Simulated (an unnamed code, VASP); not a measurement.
## One calculation of Li3Cu, two programs

```
Li Cu
1.0
    -2.02338    2.02338    3.59220
     2.02338   -2.02338    3.59220
     2.02338    2.02338   -3.59220
Li Cu
3 1
Direct
  0.75000 0.25000 0.50000
  0.25000 0.75000 0.50000
  0.50000 0.50000 0.00000
  0.00000 0.00000 0.00000
```

Alike in both runs: task single point; functional PBEsol; dispersion D4; k mesh 5 × 5 × 5; no spin polarisation.

|  | VASP | unnamed code |
| --- | --- | --- |
| version | VASP 6.6.1 | unnamed code |
| potentials or method | VASP PAW PBE potentials, release 64 (Li_sv, Cu), cutoff 750 eV | plane waves, PAW |
| occupations | methfessel-paxton of order 1, width 0.02 eV | cold, width 0.02 eV |
| valence electrons in the cell | 20 | 28 |

The unnamed code gave:

| Item | Value |
| --- | --- |
| pressure (GPa) | -0.5 |

What did VASP give for the same quantities?

Pressure (GPa): -0.6.

VASP's potentials were made for PBE, not for PBEsol. VASP's potentials hold 20 valence electrons a cell and the unnamed code's 28, so a difference there can come from the potentials and not from the codes. The unnamed code's warnings: force scf threshold loose, stress scf threshold loose.
